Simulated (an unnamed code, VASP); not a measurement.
**Two plane-wave programs on Ti**

```
Ti
1.0
     2.95000   -0.08850    0.00000
    -1.55164    2.59902    0.00000
     0.00000    0.00000    4.68600
Ti
2
Direct
  0.33333 0.66667 0.25000
  0.66667 0.33333 0.75000
```

Change from the starting cell: strain -0.0600 x Voigt [0, 0, 0, 0, 0, 1], atoms carried along.

Alike in both runs: task single point; functional PBEsol; k mesh 18 × 18 × 10; occupations gaussian, width 0.15 eV; no spin polarisation.

```csv
,VASP,unnamed code
version,VASP 6.6.1,unnamed code
potentials or method,"VASP PAW PBE potentials, release 64 (Ti_sv)","scalar-relativistic, plane waves, PAW"
plane-wave cutoff (eV),520,420
valence electrons in the cell,24,24
```

|  | VASP | unnamed code | unnamed code less VASP |
| --- | --- | --- | --- |
| gap on the k mesh at the Fermi level (eV) | none | none | - |
| pressure (GPa) | -6.2 | -5.7 | +0.47 |
| traceless stress, the component that is largest in VASP (GPa) | 3.49 | 3.53 | +0.035 |
| rms of the force components (eV/Å) | 0.087 | 0.088 | +0.0013 |

VASP's potentials were made for PBE, not for PBEsol. Atom by atom the forces differ by 0.001 eV/Å (rms over components). A gap of «none» marks a metal or a gap that the smearing closes.

Run times:

|  | VASP | unnamed code |
| --- | --- | --- |
| wall time | not given | 45 s |
| run on | 1 core | 1 thread |
| processor | AMD EPYC 7R43 (Zen 3) | Intel Xeon at 2.5 GHz (Skylake/Cascade Lake) |
| launch command | `mpirun -np 1 vasp_std > vasp.out` | `dft run input.yaml --threads 1 --pin off --max-ram 2560MiB --backend cpu --events-out ev --progress --plain --runs-dir out` |

Each time is that of a single run on a host shared with other jobs, which can slow it. A run may also have computed things that aren't shown. The unnamed code was a development build.
